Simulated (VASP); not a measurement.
# MoAs3 in VASP: single point with PBE

Aim: the single point of MoAs3 with PBE.

Program: VASP 6.6.1. These are calculated values, not measurements. Logs are shortened: lines on timing, memory, paths and dates and some standing lists are left out, and cuts for length are marked.

### 1 The cell of the first run

The cell holds a disordered packing, 8 atoms: a = 4.960 Å, b = 5.881 Å, c = 5.854 Å, α = 99.29°, β = 75.58°, γ = 74.55°.

### 2 Single point, PBE

INCAR reads:

```
SYSTEM = MoAs3
PREC     = Accurate       ! precision mode
ENCUT    = 400            ! plane-wave cutoff, eV
EDIFF    = 1E-6           ! SCF threshold, eV
ISMEAR   = 1              ! smearing method
SIGMA    = 0.15           ! smearing width, eV
LREAL    = .False.        ! projectors in reciprocal space
LASPH    = .True.         ! aspherical terms in the spheres
NELM     = 120            ! most SCF steps
ALGO     = Normal         ! electronic algorithm
ISIF     = 2              ! what is computed and relaxed
LWAVE    = .False.        ! write WAVECAR
LCHARG   = .True.         ! write CHGCAR
GGA      = PE             ! functional
LELF     = .True.         ! ELF
LVHAR    = .True.       
NBANDS   = 39             ! bands
GGA_COMPAT= .False.
```

KPOINTS reads:

```
regular mesh
0
Gamma
  3 3 3
  0 0 0
```

POSCAR reads:

```
MoAs3
1.0
    4.8695790000      0.6187630000      0.7143770000
    0.8850300000      5.8109990000     -0.1903820000
    0.7561850000     -0.8840800000      5.7373330000
Mo As
2 6
Direct
    0.9162550774      0.9366346628      0.0716844964
    0.1360041555      0.3180009036      0.3090628359
    0.4062114964      0.8421247498      0.3167470398
    0.7941150716      0.7552666342      0.6455090945
    0.1224254899      0.2947870491      0.8316946557
    0.6653310907      0.1774867168      0.5540464616
    0.3415877506      0.6150850775      0.6443247576
    0.5564994989      0.4441893381      0.9913934248
```

Potentials or basis: VASP PAW PBE potentials, release 64 (Mo_sv, As).

On the command line:

```sh
cat potpaw_PBE.64/Mo_sv/POTCAR potpaw_PBE.64/As/POTCAR > POTCAR
mpirun -np 1 vasp_std > vasp.out
```

OUTCAR:

```text
SYSTEM = MoAs3
   PREC = Accurate
   ENCUT = 400
   EDIFF = 1E-6
   ISMEAR = 1
   LREAL = .False.
   LASPH = .True.
   NELM = 120
   ISIF = 2
   GGA = PE

 ion  position               nearest neighbor table
   1  0.916  0.937  0.072-   6 2.75   3 2.82   4 2.82   7 2.83   5 2.97   2 3.03   3 3.09
   2  0.136  0.318  0.309-   8 2.77   3 2.78   4 2.78   5 2.79   6 2.82   7 2.96   1 3.03   5 3.07

   3  0.406  0.842  0.317-   7 2.51   8 2.57   2 2.78   1 2.82   1 3.09
   4  0.794  0.755  0.646-   6 2.57   7 2.59   7 2.62   2 2.78   1 2.82
   5  0.122  0.295  0.832-   8 2.58   6 2.61   7 2.66   2 2.79   8 2.83   1 2.97   2 3.07
   6  0.665  0.177  0.554-   7 2.53   4 2.57   5 2.61   8 2.62   1 2.75   2 2.82
   7  0.342  0.615  0.644-   3 2.51   6 2.53   4 2.59   4 2.62   5 2.66   8 2.73   1 2.83   2 2.96

   8  0.556  0.444  0.991-   3 2.57   5 2.58   6 2.62   7 2.73   2 2.77   5 2.83

  LATTYP: Found a triclinic cell.
 ALAT       =     5.8540928549
 B/A-ratio  =     1.5276609968
 C/A-ratio  =     1.2357822649
 COS(alpha) =     0.0033793400
 COS(beta)  =     0.5071005363
 COS(gamma) =     0.7608046331

  Lattice vectors:

 A1 = (  -0.7561850000,   0.8840800000,  -5.7373330000)
 A2 = (   0.1288450000,   6.6950790000,  -5.9277150000)
 A3 = (   3.2283640000,  -4.3081560000,  -4.8325740000)

Analysis of symmetry for initial positions (statically):
=====================================================================
 Subroutine PRICEL returns:
 Original cell was already a primitive cell.

 Routine SETGRP: Setting up the symmetry group for a
 triclinic supercell.

 Subroutine GETGRP returns: Found  1 space group operations
 (whereof  1 operations were pure point group operations)
 out of a pool of  2 trial point group operations.

The static configuration has the point symmetry C_1 .

Analysis of symmetry for dynamics (positions and initial velocities):
=====================================================================
 Subroutine PRICEL returns:
 Original cell was already a primitive cell.

 Routine SETGRP: Setting up the symmetry group for a
 triclinic supercell.

 Subroutine GETGRP returns: Found  1 space group operations
 (whereof  1 operations were pure point group operations)
 out of a pool of  2 trial point group operations.

The dynamic configuration has the point symmetry C_1 .

 Subroutine INISYM returns: Found  1 space group operations
 (whereof  1 operations are pure point group operations),
 and found     1 'primitive' translations

----------------------------------------------------------------------------------------

                                     Primitive cell

  volume of cell :     154.6013

  direct lattice vectors                    reciprocal lattice vectors
     4.869579000  0.618763000  0.714377000     0.214560392 -0.033775102 -0.033483718
     0.885030000  5.810999000 -0.190382000    -0.027047734  0.177218359  0.030872933
     0.756185000 -0.884080000  5.737333000    -0.027613250  0.010086105  0.179490653

  length of vectors
     4.960443709  5.881091122  5.854092855     0.219768239  0.181909496  0.181882148

  position of ions in fractional coordinates (direct lattice)
     0.916255077  0.936634663  0.071684496
     0.136004155  0.318000904  0.309062836
     0.406211496  0.842124750  0.316747040
     0.794115072  0.755266634  0.645509094
     0.122425490  0.294787049  0.831694656
     0.665331091  0.177486717  0.554046462
     0.341587751  0.615085077  0.644324758
     0.556499499  0.444189338  0.991393425

  ion indices of the primitive-cell ions
   primitive index   ion index
                 1           1
                 2           2
                 3           3
                 4           4
                 5           5
                 6           6
                 7           7
                 8           8

----------------------------------------------------------------------------------------

 KPOINTS: regular mesh

Automatic generation of k-mesh.
 Grid dimensions read from file:
 generate k-points for:    3    3    3

 Generating k-lattice:

  Cartesian coordinates                     Fractional coordinates (reciprocal lattice)
     0.071520131 -0.011258367 -0.011161239     0.333333333 -0.000000000 -0.000000000
    -0.009015911  0.059072786  0.010290978    -0.000000000  0.333333333  0.000000000
    -0.009204417  0.003362035  0.059830218     0.000000000 -0.000000000  0.333333333

  Length of vectors
     0.073256080  0.060636499  0.060627383

  Shift w.r.t. Gamma in fractional coordinates (k-lattice)
     0.000000000  0.000000000  0.000000000

 Subroutine IBZKPT returns following result:
 ===========================================

 Found     14 irreducible k-points:

 Following reciprocal coordinates:
            Coordinates               Weight
  0.000000  0.000000  0.000000      1.000000
  0.333333  0.000000 -0.000000      2.000000
 -0.000000  0.333333  0.000000      2.000000
  0.333333  0.333333  0.000000      2.000000
 -0.333333  0.333333  0.000000      2.000000
 -0.000000  0.000000  0.333333      2.000000
  0.333333  0.000000  0.333333      2.000000
 -0.333333 -0.000000  0.333333      2.000000
 -0.000000  0.333333  0.333333      2.000000
  0.333333  0.333333  0.333333      2.000000
 -0.333333  0.333333  0.333333      2.000000
 -0.000000 -0.333333  0.333333      2.000000
  0.333333 -0.333333  0.333333      2.000000
 -0.333333 -0.333333  0.333333      2.000000
   k-points           NKPTS =     14   k-points in BZ     NKDIM =     14   number of bands    NBANDS=     39
   number of dos      NEDOS =    301   number of ions     NIONS =      8
   total plane-waves  NPLWV =  51200
   dimension x,y,z NGX =    32 NGY =   40 NGZ =   40
   dimension x,y,z NGXF=    64 NGYF=   80 NGZF=   80
   ions per type =               2   6
   NGX,Y,Z   is equivalent  to a cutoff of  10.72, 11.31, 11.36 a.u.
   NGXF,Y,Z  is equivalent  to a cutoff of  21.45, 22.61, 22.72 a.u.
 SYSTEM =  MoAs3
   PREC   = accura    normal or accurate (medium, high low for compatibility)
   ISTART =      0    job   : 0-new  1-cont  2-samecut
   ICHARG =      2    charge: 1-file 2-atom 10-const
   ISPIN  =      1    spin polarized calculation?
   LNONCOLLINEAR =      F non collinear calculations
   LSORBIT =      F    spin-orbit coupling
   LASPH  =      T    aspherical Exc in radial PAW
   ENCUT  =  400.0 eV  29.40 Ry    5.42 a.u.   8.09  9.59  9.55*2*pi/ulx,y,z
   NELM   =    120;   NELMIN=  2; NELMDL= -5     # of ELM steps
   EDIFF  = 0.1E-05   stopping-criterion for ELM
   LREAL  =      F    real-space projection
   EDIFFG = 0.1E-04   stopping-criterion for IOM
   NSW    =      0    number of steps for IOM
   IBRION =     -1    ionic relax: 0-MD 1-quasi-New 2-CG
   NFREE  =      0    steps in history (QN), initial steepest desc. (CG)
   ISIF   =      2    stress and relaxation
   ISYM   =      2    0-nonsym 1-usesym 2-fastsym
   POTIM  = 0.5000    time-step for ionic-motion
   TEBEG  =    0.0;   TEEND  =   0.0 temperature during run
   PSTRESS=    0.0 pullay stress
   NELECT =      58.0000    total number of electrons
   NUPDOWN=      -1.0000    fix difference up-down
   EMIN   =  10.00;   EMAX   =-10.00  energy-range for DOS
   EFERMI =   0.00;   METHOD = LEGACY
   ISMEAR =     1;   SIGMA  =   0.15  broadening in eV -4-tet -1-fermi 0-gaus
   EFERMI_NEDOS =   21; number of points for ismear=-14 and -15
   IALGO  =     38    algorithm
   IMIX   =      4    mixing-type and parameters
     AMIX     =   0.40;   BMIX     =  1.00
     AMIX_MAG =   1.60;   BMIX_MAG =  1.00
  volume/ion in A,a.u.               =      19.33       130.41
  Fermi-wavevector in a.u.,A,eV,Ry     =   1.180719  2.231235 18.967834  1.394096
  Thomas-Fermi vector in A             =   2.317006
   LORBIT       =      0    0 simple, 1 ext, 2 COOP (PROOUT), +10 PAW based schemes
   GGA     = PE    functional components
   LHFCALC =     F    Hartree Fock is set to
   AEXX    =    0.0000 exact exchange contribution
   IVDW    =     0    specifies the selected vdW correction
   LEPSILON=     F    determine dielectric tensor
   LRPA    =     F    only Hartree local field effects (RPA)
 non-spin polarized calculation
 Methfessel and Paxton  Order N= 1 SIGMA  =   0.15
  energy-cutoff  :      400.00
  volume of cell :      154.60
 maximum number of plane-waves:      2824
   NGX = 17   NGY = 19   NGZ = 19

 number of electron      57.9999998 magnetization

 Free energy of the ion-electron system (eV)
  ---------------------------------------------------
  ext. energy  EPLUGINS =         0.00000000
  ---------------------------------------------------
  free energy    TOTEN  =       -44.76887151 eV

  energy without entropy =      -44.76856813  energy(sigma->0) =      -44.76877038

 E-fermi :   7.1465     XC(G=0): -10.9446

 val. band max:        7.1420350488   @ k =   0.3333   0.0000  -0.0000
 cond. band min:       7.1579677164   @ k =  -0.3333  -0.0000   0.3333
 fundamental gap:      0.0159326676
 Fermi energy:         7.1465331937

 k-point     1 :       0.0000    0.0000    0.0000
  band No.  band energies     occupation
      1     -54.0153      2.00000
      2     -53.9892      2.00000
      3     -28.1641      2.00000
      4     -28.1175      2.00000
      5     -28.1030      2.00000
      6     -28.0561      2.00000
[... 31 lines left out ...]
     38      10.5534      0.00000
     39      10.6130      0.00000

 k-point     2 :       0.3333    0.0000   -0.0000
  band No.  band energies     occupation
      1     -54.0148      2.00000
      2     -53.9897      2.00000
      3     -28.1661      2.00000
      4     -28.1293      2.00000
      5     -28.0922      2.00000
      6     -28.0552      2.00000
[... 31 lines left out ...]
     38      10.3543      0.00000
     39      10.9450      0.00000

 k-point     3 :      -0.0000    0.3333    0.0000
  band No.  band energies     occupation
      1     -54.0152      2.00000
      2     -53.9894      2.00000
      3     -28.1624      2.00000
      4     -28.1190      2.00000
      5     -28.1032      2.00000
      6     -28.0575      2.00000
[... 31 lines left out ...]
     38      10.0741     -0.00000
     39      10.9124      0.00000

 k-point     4 :       0.3333    0.3333    0.0000
  band No.  band energies     occupation
      1     -54.0147      2.00000
      2     -53.9898      2.00000
      3     -28.1650      2.00000
      4     -28.1305      2.00000
      5     -28.0912      2.00000
      6     -28.0570      2.00000
[... 31 lines left out ...]
     38       9.9325     -0.00000
     39      10.4393      0.00000
[... 334 lines left out ...]
     38      10.2581      0.00000
     39      10.5810      0.00000

 k-point    13 :       0.3333   -0.3333    0.3333
  band No.  band energies     occupation
      1     -54.0147      2.00000
      2     -53.9898      2.00000
      3     -28.1654      2.00000
      4     -28.1305      2.00000
      5     -28.0921      2.00000
      6     -28.0568      2.00000
[... 31 lines left out ...]
     38      10.4042      0.00000
     39      10.7081      0.00000

 k-point    14 :      -0.3333   -0.3333    0.3333
  band No.  band energies     occupation
      1     -54.0147      2.00000
      2     -53.9898      2.00000
      3     -28.1656      2.00000
      4     -28.1305      2.00000
      5     -28.0911      2.00000
      6     -28.0570      2.00000
[... 31 lines left out ...]
     38      10.1621      0.00000
     39      10.5419      0.00000

------------------------ aborting loop because EDIFF is reached ----------------------------------------

  FORCE on cell =-STRESS in cart. coord.  units (eV):
  Direction    XX          YY          ZZ          XY          YZ          ZX
  --------------------------------------------------------------------------------------
  -------------------------------------------------------------------------------------
  Total        0.5781142     -1.8058080     -5.2732778     -0.0163331     -1.2232569      1.2275711
  in kB        5.9911604    -18.7140983    -54.6484683     -0.1692645    -12.6769573     12.7216664
  external PRESSURE =     -22.4571354 kB  Pullay stress =       0.0000000 kB

 VOLUME and BASIS-vectors are now :
 -----------------------------------------------------------------------------
  energy-cutoff  :      400.00
  volume of cell :      154.60
      direct lattice vectors                 reciprocal lattice vectors
     4.869579000  0.618763000  0.714377000     0.214560392 -0.033775102 -0.033483718
     0.885030000  5.810999000 -0.190382000    -0.027047734  0.177218359  0.030872933
     0.756185000 -0.884080000  5.737333000    -0.027613250  0.010086105  0.179490653

 POSITION                                       TOTAL-FORCE (eV/Angst)
 -----------------------------------------------------------------------------------
      5.34493      5.94635      0.88751        -0.067509      1.088463      0.242907
      1.17743      1.65882      1.80981         0.579118     -1.379450     -0.398194
      2.96290      4.86491      1.94715        -0.186973      1.963949     -2.123802
      5.02356      4.30954      4.12701         0.671206     -0.190280      0.257921
      1.48597      1.05347      4.80305        -1.201696     -1.844620      1.647585
      3.81592      0.95324      3.62026         1.481692     -0.649524     -1.983301
      2.69499      3.21599      3.82363        -0.859607      2.015342      0.441322
      3.85272      2.04905      6.00094        -0.416231     -1.003880      1.915562
 -----------------------------------------------------------------------------------
    total drift:                                0.000415     -0.000087     -0.001217

  FREE ENERGIE OF THE ION-ELECTRON SYSTEM (eV)
  ---------------------------------------------------
  free  energy   TOTEN  =       -44.7688715107 eV

  energy  without entropy=      -44.7685681301  energy(sigma->0) =      -44.76877038
```

It took 78 s on 1 thread of Intel Xeon 8481C, shared host; peak memory 0.23 GiB.

What came out:

```
Free energy            : -44.7689 eV
Pressure               : -2.2 GPa
Largest force          : 2.899 eV/Å
Band gap on the k mesh : zero (bands 29 and 30 overlap by 0.11 eV)
```

Forces on the atoms (eV/Å):
```
Mo  -0.068  1.088  0.243
Mo   0.579 -1.379 -0.398
As  -0.187  1.964 -2.124
As   0.671 -0.190  0.258
As  -1.202 -1.845  1.648
As   1.482 -0.650 -1.983
As  -0.860  2.015  0.441
As  -0.416 -1.004  1.916
```

Stress tensor (GPa, compression positive):
```
 0.60 -0.02  1.27
-0.02 -1.87 -1.27
 1.27 -1.27 -5.46
```

Levels at points of the mesh, in eV from the Fermi level:
```tsv
k point	band 25	band 26	band 27	band 28	band 29	band 30	band 31	band 32	band 33	band 34
(0.00, 0.00, 0.00)	-1.60	-1.11	-0.58	-0.48	-0.20	-0.10	0.21	0.65	1.09	1.52
```

Caveat: the k points lie up to 0.46 Å⁻¹ apart.
